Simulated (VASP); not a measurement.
# Ti2C (R-3m) in VASP: single point with r2SCAN

Aim: the single point of Ti2C with r2SCAN.

Everything below comes from runs of VASP 6.6.1. Logs are shortened: lines on timing, memory, paths and dates and some standing lists are left out, and cuts for length are marked.

## (1) The cell of the first run

It takes space group R-3m (No. 166, trigonal). Conventional cell: a = 2.924 Å, b = 2.924 Å, c = 15.186 Å, α = 90.00°, β = 90.00°, γ = 120.00°. Ti (site symmetry 3m) has 3 C at 2.07 Å within 2.7 Å. C (site symmetry -3m) has 6 Ti at 2.07 Å within 2.7 Å.

## (2) Single point, r2SCAN (strain -0.050 along x and y, +0.050 along z)

Contents of POSCAR:

```
Ti2C
1.0
    1.4620308914      0.8441039287      5.0618992869
   -1.4620308914      0.8441039287      5.0618992869
    0.0000000000     -1.6882078575      5.0618992869
Ti C
2 1
Direct
    0.2452135240      0.2452135240      0.2452135240
    0.7547864760      0.7547864760      0.7547864760
    0.5000000000      0.5000000000      0.5000000000
```

Contents of INCAR.step1:

```
PREC = Accurate ; ENCUT = 520
ISMEAR = 0 ; SIGMA = 0.15
LREAL = F ; LASPH = T
NELM = 100 ; NBANDS = 21
GGA = PE ; ALGO = Normal
EDIFF = 1E-4 ; LWAVE = T
LCHARG = F
```

Contents of INCAR.step2:

```
PREC = Accurate ; ENCUT = 520
EDIFF = 1E-6 ; ISMEAR = 0
SIGMA = 0.15 ; LREAL = F
LASPH = T ; NELM = 100
ALGO = Normal ; ISIF = 2
LWAVE = F ; LCHARG = F
METAGGA = R2SCAN ; LMIXTAU = T
NBANDS = 21 ; ISTART = 1
```

Contents of KPOINTS:

```
regular mesh
0
Gamma
  18 18 18
```

Potentials or basis: VASP PAW PBE potentials, release 64 (Ti_sv, C).

The run is started by

```bash
$ cat potpaw_PBE.64/Ti_sv/POTCAR potpaw_PBE.64/C/POTCAR > POTCAR
$ cp INCAR.step1 INCAR
$ mpirun -np 1 vasp_std > vasp.out
$ cp INCAR.step2 INCAR
$ mpirun -np 1 vasp_std > vasp.out
```

OUTCAR:

```text
PREC = Accurate
   ENCUT = 520
   EDIFF = 1E-6
   ISMEAR = 0
   LREAL = F
   LASPH = T
   NELM = 100
   ISIF = 2
   METAGGA = R2SCAN
   ISTART = 1

 ion  position               nearest neighbor table
   1  0.245  0.245  0.245-   3 2.07   3 2.07   3 2.07
   2  0.755  0.755  0.755-   3 2.07   3 2.07   3 2.07
   3  0.500  0.500  0.500-   1 2.07   1 2.07   2 2.07   2 2.07   1 2.07   2 2.07

  LATTYP: Found a trigonal (rhomboedric) cell.
 ALAT       =     5.3359975788
 COS(alpha) =     0.8498546641

  Lattice vectors:

 A1 = (   1.4620308914,   0.8441039287,   5.0618992869)
 A2 = (  -1.4620308914,   0.8441039287,   5.0618992869)
 A3 = (   0.0000000000,  -1.6882078575,   5.0618992869)

Analysis of symmetry for initial positions (statically):
=====================================================================
 Subroutine PRICEL returns:
 Original cell was already a primitive cell.

 Routine SETGRP: Setting up the symmetry group for a
 trigonal (rhombohedral) supercell.

 Subroutine GETGRP returns: Found 12 space group operations
 (whereof 12 operations were pure point group operations)
 out of a pool of 12 trial point group operations.

The static configuration has the point symmetry D_3d.

Analysis of symmetry for dynamics (positions and initial velocities):
=====================================================================
 Subroutine PRICEL returns:
 Original cell was already a primitive cell.

 Routine SETGRP: Setting up the symmetry group for a
 trigonal (rhombohedral) supercell.

 Subroutine GETGRP returns: Found 12 space group operations
 (whereof 12 operations were pure point group operations)
 out of a pool of 12 trial point group operations.

The dynamic configuration has the point symmetry D_3d.

 Subroutine INISYM returns: Found 12 space group operations
 (whereof 12 operations are pure point group operations),
 and found     1 'primitive' translations

----------------------------------------------------------------------------------------

                                     Primitive cell

  volume of cell :      37.4815

  direct lattice vectors                    reciprocal lattice vectors
     1.462030891  0.844103929  5.061899287     0.341990038  0.197448040  0.065851435
    -1.462030891  0.844103929  5.061899287    -0.341990038  0.197448040  0.065851435
     0.000000000 -1.688207857  5.061899287     0.000000000 -0.394896081  0.065851435

[... 77 lines left out ...]
   ISTART =      1    job   : 0-new  1-cont  2-samecut
   ICHARG =      0    charge: 1-file 2-atom 10-const
   ISPIN  =      1    spin polarized calculation?
   LNONCOLLINEAR =      F non collinear calculations
   LSORBIT =      F    spin-orbit coupling
   LASPH  =      T    aspherical Exc in radial PAW
   ENCUT  =  520.0 eV  38.22 Ry    6.18 a.u.   9.92  9.92  9.92*2*pi/ulx,y,z
   NELM   =    100;   NELMIN=  2; NELMDL=  0     # of ELM steps
   EDIFF  = 0.1E-05   stopping-criterion for ELM
   LREAL  =      F    real-space projection
   EDIFFG = 0.1E-04   stopping-criterion for IOM
   NSW    =      0    number of steps for IOM
   IBRION =     -1    ionic relax: 0-MD 1-quasi-New 2-CG
   NFREE  =      0    steps in history (QN), initial steepest desc. (CG)
   ISIF   =      2    stress and relaxation
   ISYM   =      2    0-nonsym 1-usesym 2-fastsym
   POTIM  = 0.5000    time-step for ionic-motion
   TEBEG  =    0.0;   TEEND  =   0.0 temperature during run
   PSTRESS=    0.0 pullay stress
   NELECT =      28.0000    total number of electrons
   NUPDOWN=      -1.0000    fix difference up-down
   EMIN   =  10.00;   EMAX   =-10.00  energy-range for DOS
   EFERMI =   0.00;   METHOD = LEGACY
   ISMEAR =     0;   SIGMA  =   0.15  broadening in eV -4-tet -1-fermi 0-gaus
   EFERMI_NEDOS =   21; number of points for ismear=-14 and -15
   IALGO  =     38    algorithm
   IMIX   =      4    mixing-type and parameters
     AMIX     =   0.40;   BMIX     =  1.00
     AMIX_MAG =   1.60;   BMIX_MAG =  1.00
  volume/ion in A,a.u.               =      12.49        84.31
  Fermi-wavevector in a.u.,A,eV,Ry     =   1.485440  2.807074 30.021689  2.206532
  Thomas-Fermi vector in A             =   2.598851
   LORBIT       =      0    0 simple, 1 ext, 2 COOP (PROOUT), +10 PAW based schemes
   METAGGA = R2SCAN    functional components
   LHFCALC =     F    Hartree Fock is set to
   AEXX    =    0.0000 exact exchange contribution
   IVDW    =     0    specifies the selected vdW correction
   LEPSILON=     F    determine dielectric tensor
   LRPA    =     F    only Hartree local field effects (RPA)
 non-spin polarized calculation
 Gauss-broadening in eV      SIGMA  =   0.15
  energy-cutoff  :      520.00
  volume of cell :       37.48
 maximum number of plane-waves:      1045
   NGX = 19   NGY = 19   NGZ = 19

 number of electron      28.0000001 magnetization

 Free energy of the ion-electron system (eV)
  ---------------------------------------------------
  ext. energy  EPLUGINS =         0.00000000
  ---------------------------------------------------
  free energy    TOTEN  =       -37.77661274 eV

  energy without entropy =      -37.75959598  energy(sigma->0) =      -37.76810436

 E-fermi :   9.1233     XC(G=0): -12.9974

 val. band max:        9.1207546083   @ k =   0.5000   0.4444   0.2778
 cond. band min:       9.1241880897   @ k =   0.5000   0.3889   0.2222
 fundamental gap:      0.0034334813
 Fermi energy:         9.1232555569

 k-point     1 :       0.0000    0.0000    0.0000
  band No.  band energies     occupation
      1     -49.9294      2.00000
      2     -49.8366      2.00000
      3     -25.4928      2.00000
      4     -24.9020      2.00000
      5     -24.8368      2.00000
      6     -24.8368      2.00000
[... 565 lines left out ...]
     20      12.6300      0.00000
     21      14.3190      0.00000

 [... further k-points ...]
[... 5 lines left out ...]
  --------------------------------------------------------------------------------------
  -------------------------------------------------------------------------------------
  Total        5.0857287      5.0857287     -0.8865334      0.0000000      0.0000000      0.0000000
  in kB      217.3934991    217.3934991    -37.8955731      0.0000000      0.0000000      0.0000000
  external PRESSURE =     132.2971417 kB  Pullay stress =       0.0000000 kB

 VOLUME and BASIS-vectors are now :
 -----------------------------------------------------------------------------
  energy-cutoff  :      520.00
  volume of cell :       37.48
      direct lattice vectors                 reciprocal lattice vectors
     1.462030891  0.844103929  5.061899287     0.341990038  0.197448040  0.065851435
    -1.462030891  0.844103929  5.061899287    -0.341990038  0.197448040  0.065851435
     0.000000000 -1.688207857  5.061899287     0.000000000 -0.394896081  0.065851435

 POSITION                                       TOTAL-FORCE (eV/Angst)
 -----------------------------------------------------------------------------------
      0.00000     -0.00000      3.72374         0.000000     -0.000000      0.206906
      0.00000     -0.00000     11.46196         0.000000      0.000000     -0.206906
      0.00000     -0.00000      7.59285        -0.000000      0.000000      0.000000
 -----------------------------------------------------------------------------------
    total drift:                                0.000000     -0.000000      0.000000

  FREE ENERGIE OF THE ION-ELECTRON SYSTEM (eV)
  ---------------------------------------------------
  free  energy   TOTEN  =       -37.7766127367 eV

  energy  without entropy=      -37.7595959835  energy(sigma->0) =      -37.76810436
```

Wall time 56 min (1 thread of Intel Xeon 8259CL, shared host); peak memory 0.58 GiB.

Results:

```
Free energy            : -37.7766 eV
Pressure               : 13.2 GPa
Largest force          : 0.207 eV/Å
Band gap on the k mesh : zero (bands 14 and 15 overlap by 0.90 eV)
```

Forces in eV/Å, atoms in the order of the input:
```
Ti   0.000  0.000  0.207
Ti   0.000  0.000 -0.207
C    0.000  0.000  0.000
```

Caveat: the cell differs from its parent crystal (strain -0.050 along x and y, +0.050 along z); the stress differs along the axes, from -4 to 22 GPa; the PAW data sets were made with another functional, which shifts forces and pressure a little.
